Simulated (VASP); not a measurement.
# MoS2 in VASP: notebook

Runs on MoS2. Level: PBE+D3(BJ). Tasks: single point.

Everything below comes from runs of VASP 6.6.1. Logs are shortened: lines on timing, memory, paths and dates and some standing lists are left out, and cuts for length are marked.

## Step 1: The cell of the first run

The cell holds a slab with vacuum, 6 atoms: a = 3.154 Å, b = 3.154 Å, c = 23.770 Å, α = 90.00°, β = 90.00°, γ = 120.00°.

## Step 2: Single point, PBE+D3(BJ)

INCAR reads:

```
ALGO = Normal
DIPOL = 0.5 0.5 0.389
EDIFF = 1E-6
ENCUT = 400
GGA = PE
GGA_COMPAT = F
IDIPOL = 3
ISIF = 2
ISMEAR = 0
IVDW = 12
LASPH = T
LCHARG = T
LDIPOL = T
LELF = T
LREAL = F
LVACPOTAV = T
LVHAR = T
LWAVE = F
NBANDS = 35
NELM = 120
NELMDL = -8
PREC = Accurate
SIGMA = 0.05
```

KPOINTS reads:

```
k-points
0
Gamma
  9 9 1
```

POSCAR reads:

```
MoS2
1.0
    3.1540370666      0.0000000000      0.0000000000
   -1.5770185333      2.7314762241      0.0000000000
    0.0000000000      0.0000000000     23.7698267392
Mo S
2 4
Direct
    0.0000000000      0.0000000000      0.2552587678
    0.0000000000      0.0000000000      0.5221901779
    0.3333333333      0.6666666667      0.3212018940
    0.3333333333      0.6666666667      0.1893156416
    0.3333333333      0.6666666667      0.5881333042
    0.3333333333      0.6666666667      0.4562470517
```

Potentials or basis: VASP PAW PBE potentials, release 64 (Mo_sv, S).

Command:

```
$ cat potpaw_PBE.64/Mo_sv/POTCAR potpaw_PBE.64/S/POTCAR > POTCAR
$ mpirun -np 1 vasp_std > vasp.out
```

OUTCAR:

```text
EDIFF = 1E-6
   ENCUT = 400
   GGA = PE
   ISIF = 2
   ISMEAR = 0
   IVDW = 12
   LASPH = T
   LREAL = F
   NELM = 120
   NELMDL = -8
   PREC = Accurate
 IVDW          = 12

 ion  position               nearest neighbor table
   1  0.000  0.000  0.255-   3 2.40   4 2.40   3 2.40   4 2.40   3 2.40   4 2.40
   2  0.000  0.000  0.522-   6 2.40   6 2.40   6 2.40   5 2.40   5 2.40   5 2.40
   3  0.333  0.667  0.321-   1 2.40   1 2.40   1 2.40
   4  0.333  0.667  0.189-   1 2.40   1 2.40   1 2.40
   5  0.333  0.667  0.588-   2 2.40   2 2.40   2 2.40
   6  0.333  0.667  0.456-   2 2.40   2 2.40   2 2.40

  LATTYP: Found a hexagonal cell.
 ALAT       =     3.1540370666
 C/A-ratio  =     7.5363181336

  Lattice vectors:

 A1 = (   3.1540370666,   0.0000000000,   0.0000000000)
 A2 = (  -1.5770185333,   2.7314762241,   0.0000000000)
 A3 = (   0.0000000000,   0.0000000000,  23.7698267392)

Analysis of symmetry for initial positions (statically):
=====================================================================
 Subroutine PRICEL returns:
 Original cell was already a primitive cell.

 Routine SETGRP: Setting up the symmetry group for a
 hexagonal supercell.

 Subroutine GETGRP returns: Found 12 space group operations
 (whereof  6 operations were pure point group operations)
 out of a pool of 24 trial point group operations.

The static configuration has the point symmetry C_3v.
 The point group associated with its full space group is D_3h.

Analysis of symmetry for dynamics (positions and initial velocities):
=====================================================================
 Subroutine PRICEL returns:
 Original cell was already a primitive cell.

 Routine SETGRP: Setting up the symmetry group for a
 hexagonal supercell.

 Subroutine GETGRP returns: Found 12 space group operations
 (whereof  6 operations were pure point group operations)
 out of a pool of 24 trial point group operations.

The dynamic configuration has the point symmetry C_3v.
 The point group associated with its full space group is D_3h.

 Subroutine INISYM returns: Found 12 space group operations
 (whereof  6 operations are pure point group operations),
 and found     1 'primitive' translations

----------------------------------------------------------------------------------------

                                     Primitive cell

  volume of cell :     204.7813

  direct lattice vectors                    reciprocal lattice vectors
     3.154037067  0.000000000  0.000000000     0.317053978  0.183051200  0.000000000
    -1.577018533  2.731476224  0.000000000     0.000000000  0.366102400  0.000000000
     0.000000000  0.000000000 23.769826739     0.000000000  0.000000000  0.042070143

  length of vectors
     3.154037067  3.154037067 23.769826739     0.366102400  0.366102400  0.042070143

  position of ions in fractional coordinates (direct lattice)
     0.000000000  0.000000000  0.255258768
     0.000000000  0.000000000  0.522190178
     0.333333333  0.666666667  0.321201894
     0.333333333  0.666666667  0.189315642
     0.333333333  0.666666667  0.588133304
     0.333333333  0.666666667  0.456247052

  ion indices of the primitive-cell ions
   primitive index   ion index
                 1           1
                 2           2
                 3           3
                 4           4
                 5           5
                 6           6

----------------------------------------------------------------------------------------

 KPOINTS: k-points

Automatic generation of k-mesh.
 Grid dimensions read from file:
 generate k-points for:    9    9    1

 Generating k-lattice:

  Cartesian coordinates                     Fractional coordinates (reciprocal lattice)
     0.035228220  0.020339022  0.000000000     0.111111111  0.000000000  0.000000000
     0.000000000  0.040678044  0.000000000     0.000000000  0.111111111  0.000000000
     0.000000000  0.000000000  0.042070143     0.000000000  0.000000000  1.000000000

  Length of vectors
     0.040678044  0.040678044  0.042070143

  Shift w.r.t. Gamma in fractional coordinates (k-lattice)
     0.000000000  0.000000000  0.000000000

 Subroutine IBZKPT returns following result:
 ===========================================

 Found     12 irreducible k-points:

 Following reciprocal coordinates:
            Coordinates               Weight
  0.000000  0.000000  0.000000      1.000000
  0.111111  0.000000  0.000000      6.000000
  0.222222  0.000000  0.000000      6.000000
  0.333333  0.000000  0.000000      6.000000
  0.444444  0.000000  0.000000      6.000000
  0.111111  0.111111  0.000000      6.000000
  0.222222  0.111111  0.000000     12.000000
  0.333333  0.111111  0.000000     12.000000
  0.444444  0.111111  0.000000      6.000000
  0.222222  0.222222  0.000000      6.000000
  0.333333  0.222222  0.000000     12.000000
  0.333333  0.333333  0.000000      2.000000
   k-points           NKPTS =     12   k-points in BZ     NKDIM =     12   number of bands    NBANDS=     35
   number of dos      NEDOS =    301   number of ions     NIONS =      6
   total plane-waves  NPLWV =  92160
   dimension x,y,z NGX =    24 NGY =   24 NGZ =  160
   dimension x,y,z NGXF=    48 NGYF=   48 NGZF=  320
   ions per type =               2   4
   NGX,Y,Z   is equivalent  to a cutoff of  12.65, 12.65, 11.19 a.u.
   NGXF,Y,Z  is equivalent  to a cutoff of  25.30, 25.30, 22.38 a.u.
 SYSTEM =  unknown system
   PREC   = accura    normal or accurate (medium, high low for compatibility)
   ISTART =      0    job   : 0-new  1-cont  2-samecut
   ICHARG =      2    charge: 1-file 2-atom 10-const
   ISPIN  =      1    spin polarized calculation?
   LNONCOLLINEAR =      F non collinear calculations
   LSORBIT =      F    spin-orbit coupling
   LASPH  =      T    aspherical Exc in radial PAW
   ENCUT  =  400.0 eV  29.40 Ry    5.42 a.u.   5.14  5.14 38.76*2*pi/ulx,y,z
   NELM   =    120;   NELMIN=  2; NELMDL= -8     # of ELM steps
   EDIFF  = 0.1E-05   stopping-criterion for ELM
   LREAL  =      F    real-space projection
   EDIFFG = 0.1E-04   stopping-criterion for IOM
   NSW    =      0    number of steps for IOM
   IBRION =     -1    ionic relax: 0-MD 1-quasi-New 2-CG
   NFREE  =      0    steps in history (QN), initial steepest desc. (CG)
   ISIF   =      2    stress and relaxation
   ISYM   =      2    0-nonsym 1-usesym 2-fastsym
   POTIM  = 0.5000    time-step for ionic-motion
   TEBEG  =    0.0;   TEEND  =   0.0 temperature during run
   PSTRESS=    0.0 pullay stress
   NELECT =      52.0000    total number of electrons
   NUPDOWN=      -1.0000    fix difference up-down
   EMIN   =  10.00;   EMAX   =-10.00  energy-range for DOS
   EFERMI =   0.00;   METHOD = LEGACY
   ISMEAR =     0;   SIGMA  =   0.05  broadening in eV -4-tet -1-fermi 0-gaus
   EFERMI_NEDOS =   21; number of points for ismear=-14 and -15
   IALGO  =     38    algorithm
   IMIX   =      4    mixing-type and parameters
     AMIX     =   0.40;   BMIX     =  1.00
     AMIX_MAG =   1.60;   BMIX_MAG =  1.00
  volume/ion in A,a.u.               =      34.13       230.32
  Fermi-wavevector in a.u.,A,eV,Ry     =   1.036683  1.959046 14.622332  1.074711
  Thomas-Fermi vector in A             =   2.171085
   LORBIT       =      0    0 simple, 1 ext, 2 COOP (PROOUT), +10 PAW based schemes
   GGA     = PE    functional components
   LHFCALC =     F    Hartree Fock is set to
   AEXX    =    0.0000 exact exchange contribution
   IVDW    =    12    specifies the selected vdW correction
   LEPSILON=     F    determine dielectric tensor
   LRPA    =     F    only Hartree local field effects (RPA)
 non-spin polarized calculation
 Gauss-broadening in eV      SIGMA  =   0.05
  energy-cutoff  :      400.00
  volume of cell :      204.78
 maximum number of plane-waves:      3743
 NGX is ok and might be reduce to    24
   NGX = 11   NGY = 11   NGZ = 77

 dipolmoment           0.000000      0.000000      0.000066 electrons x Angstroem

 number of electron      51.9999997 magnetization

 dipolmoment           0.000000      0.000000     -0.000006 electrons x Angstroem

 Free energy of the ion-electron system (eV)
  ---------------------------------------------------
  ext. energy  EPLUGINS =         0.00000000
  ---------------------------------------------------
  free energy    TOTEN  =       -43.55634136 eV

  energy without entropy =      -43.55634136  energy(sigma->0) =      -43.55634136

 E-fermi :   1.4909     XC(G=0):  -6.0786

 val. band max:        1.1735030725   @ k =   0.0000   0.0000   0.0000
 cond. band min:       2.5442061997   @ k =   0.3333   0.3333   0.0000
 fundamental gap:      1.3707031273
 Fermi energy:         1.4909014703

 k-point     1 :       0.0000    0.0000    0.0000
  band No.  band energies     occupation
      1     -60.0586      2.00000
      2     -60.0586      2.00000
      3     -34.2250      2.00000
      4     -34.2247      2.00000
      5     -33.9820      2.00000
      6     -33.9820      2.00000
[... 27 lines left out ...]
     34       3.8834      0.00000
     35       6.1734      0.00000

 k-point     2 :       0.1111    0.0000    0.0000
  band No.  band energies     occupation
      1     -60.0537      2.00000
      2     -60.0537      2.00000
      3     -34.2154      2.00000
      4     -34.2152      2.00000
      5     -34.0306      2.00000
      6     -34.0306      2.00000
[... 27 lines left out ...]
     34       3.9480      0.00000
     35       6.4461      0.00000

 k-point     3 :       0.2222    0.0000    0.0000
  band No.  band energies     occupation
      1     -60.0412      2.00000
      2     -60.0412      2.00000
      3     -34.1910      2.00000
      4     -34.1909      2.00000
      5     -34.1530      2.00000
      6     -34.1529      2.00000
[... 27 lines left out ...]
     34       4.5410      0.00000
     35       7.1417      0.00000
[... 267 lines left out ...]
 k-point    11 :       0.3333    0.2222    0.0000
  band No.  band energies     occupation
      1     -60.0136      2.00000
      2     -60.0135      2.00000
      3     -34.3281      2.00000
      4     -34.3280      2.00000
      5     -34.1722      2.00000
      6     -34.1721      2.00000
[... 27 lines left out ...]
     34       5.7039      0.00000
     35       7.3523      0.00000

 k-point    12 :       0.3333    0.3333    0.0000
  band No.  band energies     occupation
      1     -60.0111      2.00000
      2     -60.0110      2.00000
      3     -34.2877      2.00000
      4     -34.2876      2.00000
      5     -34.2422      2.00000
      6     -34.2421      2.00000
[... 27 lines left out ...]
     34       5.9793      0.00000
     35       7.7687      0.00000

------------------------ aborting loop because EDIFF is reached ----------------------------------------

 Edisp (eV)   -2.19281

 E8    (eV) :    -0.9148

  FORCE on cell =-STRESS in cart. coord.  units (eV):
  Direction    XX          YY          ZZ          XY          YZ          ZX
  --------------------------------------------------------------------------------------
  -------------------------------------------------------------------------------------
  Total      -0.42720    -0.42720     0.36016     0.00000     0.00000     0.00000
  in kB      -3.34233    -3.34233     2.81780     0.00000     0.00000     0.00000
  external pressure =       -1.29 kB  Pullay stress =        0.00 kB

 VOLUME and BASIS-vectors are now :
 -----------------------------------------------------------------------------
  energy-cutoff  :      400.00
  volume of cell :      204.78
      direct lattice vectors                 reciprocal lattice vectors
     3.154037067  0.000000000  0.000000000     0.317053978  0.183051200  0.000000000
    -1.577018533  2.731476224  0.000000000     0.000000000  0.366102400  0.000000000
     0.000000000  0.000000000 23.769826739     0.000000000  0.000000000  0.042070143

 POSITION                                       TOTAL-FORCE (eV/Angst)
 -----------------------------------------------------------------------------------
      0.00000      0.00000      6.06746         0.000000      0.000000      0.006288
      0.00000      0.00000     12.41237         0.000000      0.000000     -0.006288
     -0.00000      1.82098      7.63491        -0.000000     -0.000000     -0.245216
     -0.00000      1.82098      4.50000        -0.000000      0.000000      0.012539
     -0.00000      1.82098     13.97983        -0.000000      0.000000     -0.012539
     -0.00000      1.82098     10.84491         0.000000     -0.000000      0.245216
 -----------------------------------------------------------------------------------
    total drift:                                0.000000     -0.000000     -0.000320

  FREE ENERGIE OF THE ION-ELECTRON SYSTEM (eV)
  ---------------------------------------------------
  free  energy   TOTEN  =       -45.7491560900 eV

  energy  without entropy=      -45.7491560900  energy(sigma->0) =      -45.74915609

 vacuum level on the upper side and lower side of the slab         6.667         6.667
```

Run time: 2.2 min. Hardware: 1 thread of Intel Xeon 8481C, shared host; peak memory 0.29 GiB.

Results:

* Free energy: -45.7492 eV
* Largest force: 0.245 eV/Å
* Band gap on the k mesh: 1.37 eV (least direct gap 1.75 eV)
* Dispersion energy per atom: -0.365 eV

Forces on the atoms (eV/Å):
```
Mo   0.000  0.000  0.006
Mo   0.000  0.000 -0.006
S    0.000  0.000 -0.245
S    0.000  0.000  0.013
S    0.000  0.000 -0.013
S    0.000  0.000  0.245
```

Levels at points of the mesh, in eV from the valence-band top:
```csv
k point,band 23,band 24,band 25,band 26,band 27,band 28,band 29,band 30
"(0.00, 0.00, 0.00)",-1.85,-1.79,-0.70,0.00,2.38,2.38,2.46,2.46
```

## Step 3: Single point, PBE+D3(BJ)

INCAR reads:

```
PREC = Accurate
ENCUT = 400
EDIFF = 1E-6
ISMEAR = 0
SIGMA = 0.05
LREAL = F
LASPH = T
NELM = 120
ALGO = Normal
ISIF = 2
LWAVE = F
LCHARG = T
LDIPOL = T
IDIPOL = 3
DIPOL = 0.5 0.5 0.394
GGA = PE
IVDW = 12
LELF = T
LVHAR = T
LVACPOTAV = T
NBANDS = 35
GGA_COMPAT = F
NELMDL = -8
```

KPOINTS reads:

```
Automatic mesh
0
Gamma
  9 9 1
```

POSCAR reads:

```
MoS2
1.0
    3.1540370666      0.0000000000      0.0000000000
   -1.5770185333      2.7314762241      0.0000000000
    0.0000000000      0.0000000000     23.7698267392
Mo S
2 4
Direct
    0.0000000000      0.0000000000      0.2552587678
    0.0000000000      0.0000000000      0.5327077136
    0.3333333333      0.6666666667      0.3212018940
    0.3333333333      0.6666666667      0.1893156416
    0.3333333333      0.6666666667      0.5986508398
    0.3333333333      0.6666666667      0.4667645874
```

Potentials or basis: VASP PAW PBE potentials, release 64 (Mo_sv, S).

Command:

```
$ cat potpaw_PBE.64/Mo_sv/POTCAR potpaw_PBE.64/S/POTCAR > POTCAR
$ mpirun -np 1 vasp_std > vasp.out
```

Run time: 2.1 min. Hardware: 1 thread of Intel Xeon (Emerald Rapids), shared host; peak memory 0.29 GiB.

It converged, with:

```
Free energy                : -45.7781 eV
Largest force              : 0.069 eV/Å
Band gap on the k mesh     : 1.52 eV (least direct gap 1.76 eV)
Dispersion energy per atom : -0.358 eV
```

Forces in eV/Å, atoms in the order of the input:
```
Mo   0.000  0.000  0.023
Mo   0.000  0.000 -0.023
S    0.000  0.000 -0.069
S    0.000  0.000  0.015
S    0.000  0.000 -0.015
S    0.000  0.000  0.069
```

Levels at points of the mesh, in eV from the valence-band top:
```
           k point  band 22  band 23  band 24  band 25  band 26  band 27  band 28  band 29  band 30  band 31
(0.00, 0.00, 0.00)    -1.71    -1.70    -1.70    -0.52     0.00     2.56     2.56     2.60     2.60     2.79
```

## Step 4: Single point, PBE+D3(BJ)

INCAR reads:

```
SYSTEM = MoS2
PREC     = Accurate       ! precision mode
ENCUT    = 400            ! plane-wave cutoff, eV
EDIFF    = 1E-6           ! SCF threshold, eV
ISMEAR   = 0              ! smearing method
SIGMA    = 0.05           ! smearing width, eV
LREAL    = .FALSE.        ! projectors in reciprocal space
LASPH    = .TRUE.         ! aspherical terms in the spheres
NELM     = 120            ! most SCF steps
ALGO     = Normal         ! electronic algorithm
ISIF     = 2              ! what is computed and relaxed
LWAVE    = .FALSE.        ! write WAVECAR
LCHARG   = .FALSE.        ! write CHGCAR
LDIPOL   = .TRUE.       
IDIPOL   = 3            
DIPOL    = 0.5 0.5 0.408
GGA      = PE             ! functional
IVDW     = 12             ! dispersion correction
NBANDS   = 35             ! bands
GGA_COMPAT= .FALSE.      
NELMDL   = -8
```

KPOINTS reads:

```
regular mesh
0
G
  9 9 1
  0 0 0
```

POSCAR reads:

```
MoS2
1.0
    3.1540370666      0.0000000000      0.0000000000
   -1.5770185333      2.7314762241      0.0000000000
    0.0000000000      0.0000000000     23.7698267392
Mo S
2 4
Direct
    0.0000000000      0.0000000000      0.2552587678
    0.0000000000      0.0000000000      0.5613154105
    0.3333333333      0.6666666667      0.3212018940
    0.3333333333      0.6666666667      0.1893156416
    0.3333333333      0.6666666667      0.6272585367
    0.3333333333      0.6666666667      0.4953722843
```

Command:

```
$ cat potpaw_PBE.64/Mo_sv/POTCAR potpaw_PBE.64/S/POTCAR > POTCAR
$ mpirun -np 1 vasp_std > vasp.out
```

Run time: 1.9 min. Hardware: 1 thread of Intel Xeon (Emerald Rapids), shared host; peak memory 0.29 GiB.

The run converged. Its results:

```
Free energy                : -45.7428 eV
Largest force              : 0.042 eV/Å
Band gap on the k mesh     : 1.73 eV (least direct gap 1.77 eV)
Dispersion energy per atom : -0.344 eV
```

Forces on the atoms (eV/Å):
```
Mo   0.000  0.000  0.026
Mo   0.000  0.000 -0.026
S    0.000  0.000  0.042
S    0.000  0.000  0.014
S    0.000  0.000 -0.014
S    0.000  0.000 -0.042
```

Levels at points of the mesh, in eV from the valence-band top:
```tsv
k point	band 24	band 25	band 26	band 27	band 28	band 29
(0.00, 0.00, 0.00)	-1.50	-0.25	0.00	2.78	2.78	2.79
```

## Step 5: Summary

| cell | gap on the mesh (eV) | largest force (eV/Å) |
| --- | --- | --- |
| as given, atomic positions A | 1.37 | 0.25 |
| as given, atomic positions B | 1.52 | 0.07 |
| as given, atomic positions C | 1.73 | 0.04 |

Alike in all rows: task single point; level PBE+D3(BJ); potentials or basis VASP PAW PBE potentials, release 64 (Mo_sv, S); no spin polarisation; k mesh 9 × 9 × 1; cutoff (eV) 400; smearing gaussian 0.05 eV.

Absolute energies hang on the potentials; compare differences alone.
